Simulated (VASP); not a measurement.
Wanted: the native input for a VASP 6.6.1 run.

- Task: single point
- Functional: HSE06
- Potentials or basis: VASP PAW PBE potentials, release 64 (Si, Sn_d)
- Cutoff: 520 eV
- k mesh: 1 × 1 × 1
- Occupations: fermi-dirac, width 0.05 eV
- Spin: no spin polarisation
- Dipole correction: no
- Grid for exact exchange (PRECFOCK): Fast
- Further INCAR settings: LREAL = Auto; ALGO = Normal; EDIFF = 1e-06; NBANDS = 176
- Share of exact exchange: 0.25
- Screening parameter: 0.2079 1/Å

Crystal: Si31Sn.

```
Si Sn
1.0
    10.93179    0.00000    0.00000
     0.00000   10.93179    0.00000
     0.00000    0.00000   10.93179
Si Sn
62 2
Direct
  0.00023 0.00028 0.00004
  0.99859 0.99881 0.49997
  0.99843 0.50018 0.00140
  0.00020 0.50002 0.50018
  0.50016 0.00140 0.00415
  0.49956 0.00280 0.49767
  0.49962 0.49759 0.00279
  0.50839 0.50650 0.48938
  0.12532 0.12533 0.12511
  0.12109 0.12433 0.62502
  0.12377 0.62553 0.12673
  0.12251 0.62794 0.62569
  0.62525 0.12691 0.12659
  0.62760 0.12284 0.62571
  0.62508 0.62552 0.12513
  0.63582 0.61935 0.61675
  0.25008 0.25023 0.99998
  0.24035 0.24088 0.49046
  0.24740 0.75131 0.00390
  0.24783 0.74996 0.49798
  0.75107 0.25057 0.00115
  0.74992 0.25024 0.50018
  0.75243 0.75038 0.00257
  0.75382 0.75135 0.49759
  0.37515 0.37401 0.12659
  0.37516 0.87513 0.12538
  0.36621 0.88404 0.61633
  0.87516 0.37514 0.12522
  0.87655 0.37408 0.62519
  0.87650 0.87548 0.12657
  0.87527 0.87521 0.62531
  0.24998 0.99889 0.24868
  0.24754 0.00289 0.74950
  0.25011 0.50011 0.25004
  0.23930 0.50652 0.75857
  0.74989 0.00035 0.25006
  0.75403 0.00147 0.75029
  0.75140 0.50021 0.24853
  0.75258 0.49773 0.74947
  0.37494 0.12424 0.37138
  0.37556 0.12276 0.87770
  0.37549 0.62794 0.37261
  0.36667 0.61918 0.88617
  0.87490 0.12522 0.37539
  0.87652 0.12673 0.87553
  0.87667 0.62545 0.37410
  0.87489 0.62545 0.87517
  0.99873 0.24996 0.24890
  0.99985 0.25039 0.75023
  0.00009 0.75039 0.25032
  0.99860 0.75141 0.75023
  0.50005 0.25041 0.25018
  0.50892 0.24154 0.75903
  0.50012 0.75142 0.24883
  0.12273 0.37531 0.37262
  0.12134 0.37450 0.87772
  0.12413 0.87526 0.37415
  0.12521 0.87550 0.87504
  0.62770 0.37457 0.37143
  0.62729 0.37576 0.87725
  0.62510 0.87553 0.37523
  0.63475 0.88497 0.88483
  0.37476 0.37425 0.62481
  0.50036 0.75139 0.75068
```

The input as run:

POSCAR

```
Si31Sn
1.0
   10.9317950000      0.0000000000      0.0000000000
    0.0000000000     10.9317950000      0.0000000000
    0.0000000000      0.0000000000     10.9317950000
Si Sn
62 2
Direct
    0.0002340000      0.0002770000      0.0000400000
    0.9985880000      0.9988050000      0.4999670000
    0.9984330000      0.5001780000      0.0014020000
    0.0002040000      0.5000160000      0.5001750000
    0.5001590000      0.0013980000      0.0041460000
    0.4995600000      0.0027970000      0.4976740000
    0.4996170000      0.4975910000      0.0027890000
    0.5083880000      0.5065030000      0.4893840000
    0.1253230000      0.1253330000      0.1251060000
    0.1210880000      0.1243260000      0.6250230000
    0.1237680000      0.6255290000      0.1267280000
    0.1225150000      0.6279410000      0.6256940000
    0.6252520000      0.1269130000      0.1265930000
    0.6275990000      0.1228440000      0.6257130000
    0.6250780000      0.6255220000      0.1251290000
    0.6358180000      0.6193540000      0.6167540000
    0.2500790000      0.2502330000      0.9999780000
    0.2403540000      0.2408760000      0.4904620000
    0.2474010000      0.7513080000      0.0039000000
    0.2478330000      0.7499580000      0.4979840000
    0.7510720000      0.2505710000      0.0011500000
    0.7499160000      0.2502450000      0.5001760000
    0.7524330000      0.7503770000      0.0025700000
    0.7538150000      0.7513490000      0.4975900000
    0.3751490000      0.3740060000      0.1265930000
    0.3751580000      0.8751270000      0.1253800000
    0.3662060000      0.8840430000      0.6163320000
    0.8751570000      0.3751420000      0.1252210000
    0.8765530000      0.3740840000      0.6251880000
    0.8765010000      0.8754830000      0.1265680000
    0.8752690000      0.8752060000      0.6253150000
    0.2499800000      0.9988890000      0.2486840000
    0.2475360000      0.0028870000      0.7495030000
    0.2501080000      0.5001120000      0.2500380000
    0.2393010000      0.5065170000      0.7585710000
    0.7498940000      0.0003520000      0.2500560000
    0.7540280000      0.0014710000      0.7502890000
    0.7514030000      0.5002150000      0.2485290000
    0.7525760000      0.4977310000      0.7494720000
    0.3749410000      0.1242400000      0.3713810000
    0.3755550000      0.1227550000      0.8776950000
    0.3754890000      0.6279400000      0.3726080000
    0.3666740000      0.6191830000      0.8861730000
    0.8749010000      0.1252180000      0.3753890000
    0.8765170000      0.1267270000      0.8755350000
    0.8766680000      0.6254500000      0.3741030000
    0.8748880000      0.6254530000      0.8751690000
    0.9987320000      0.2499570000      0.2488950000
    0.9998500000      0.2503910000      0.7502350000
    0.0000870000      0.7503880000      0.2503210000
    0.9986000000      0.7514120000      0.7502310000
    0.5000470000      0.2504110000      0.2501760000
    0.5089240000      0.2415390000      0.7590330000
    0.5001240000      0.7514180000      0.2488320000
    0.1227280000      0.3753060000      0.3726220000
    0.1213380000      0.3745030000      0.8777220000
    0.1241320000      0.8752570000      0.3741490000
    0.1252050000      0.8755020000      0.8750430000
    0.6277010000      0.3745750000      0.3714340000
    0.6272880000      0.3757560000      0.8772540000
    0.6251010000      0.8755270000      0.3752280000
    0.6347470000      0.8849720000      0.8848270000
    0.3747630000      0.3742500000      0.6248130000
    0.5003600000      0.7513870000      0.7506780000
```

INCAR.step1

```
PREC = Accurate ; ENCUT = 520
EDIFF = 1E-5 ; ISMEAR = -1
SIGMA = 0.05 ; LREAL = Auto
LASPH = True ; NELM = 60
ALGO = Normal ; ISIF = 2
LWAVE = True ; LCHARG = False
NBANDS = 176 ; GGA = PE
LUSENCCL = False
```

INCAR.step2

```
PREC = Accurate ; ENCUT = 520
EDIFF = 1E-6 ; ISMEAR = -1
SIGMA = 0.05 ; LREAL = Auto
LASPH = True ; NELM = 60
ALGO = Normal ; ISIF = 2
LWAVE = False ; LCHARG = False
GGA = PE ; LHFCALC = True
HFSCREEN = 0.2079 ; PRECFOCK = Fast
NBANDS = 176 ; ISTART = 1
LUSENCCL = False
```

KPOINTS

```
regular mesh
0
Gamma
  1 1 1
```

Potentials or basis: VASP PAW PBE potentials, release 64 (Si, Sn_d).

Run with:

```bash
$ cat potpaw_PBE.64/Si/POTCAR potpaw_PBE.64/Sn_d/POTCAR > POTCAR
$ cp INCAR.step1 INCAR
$ mpirun -np 1 vasp_gam > vasp.out
$ cp INCAR.step2 INCAR
$ mpirun -np 1 vasp_gam > vasp.out
```

Results of the run:

| Property | Result |
| --- | --- |
| Pressure | 0.8 GPa |
| Largest force | 0.154 eV/Å |
| Band gap on the k mesh | 1.22 eV |

Caveat: the k points lie up to 0.57 Å⁻¹ apart; the PAW data sets were made with another functional, which shifts forces and pressure a little; spin-orbit coupling is left out, which moves the levels of the heavy elements.

It took 5.9 min on 1 × NVIDIA H100 80GB with 1 thread of AMD EPYC 7R13 Processor (Zen 3), with other jobs on the host, peak memory 1.8 GiB.
